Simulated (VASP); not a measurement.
SiSO, 3 atoms in the cell. The cell holds a slab with vacuum, 3 atoms: a = 2.990 Å, b = 2.990 Å, c = 28.406 Å, α = 90.00°, β = 90.00°, γ = 120.00°. 

```yaml
Program: VASP 6.6.1
Task: single point
Functional: r2SCANh
Potentials_or_basis: VASP PAW PBE potentials, release 64 (Si, O, S)
Cutoff: 520 eV
k_mesh: 6 × 6 × 1
Occupations: gaussian, width 0.01 eV
Spin: no spin polarisation
Dipole_correction: yes
Grid_for_exact_exchange_PRECFOCK: Normal
Further_INCAR_settings: ALGO = Normal; EDIFF = 1e-06; NBANDS = 15
Share_of_exact_exchange: 0.1
```

Potentials or basis: VASP PAW PBE potentials, release 64 (Si, O, S).

Command:

```bash
$ cat potpaw_PBE.64/Si/POTCAR potpaw_PBE.64/O/POTCAR potpaw_PBE.64/S/POTCAR > POTCAR
$ cp INCAR.step1 INCAR
$ mpirun -np 1 vasp_std > vasp.out
$ cp INCAR.step2 INCAR
$ mpirun -np 1 vasp_std > vasp.out
```

Hardware: 1 thread of Intel(R) Xeon(R) 6975P-C (Granite Rapids) (shared host).

Problem. How long does it take, and how much memory?

Solution. It took 6.2 min on 1 thread of Intel(R) Xeon(R) 6975P-C (Granite Rapids) (shared host), peak memory 0.41 GiB. Counts: k points 7.
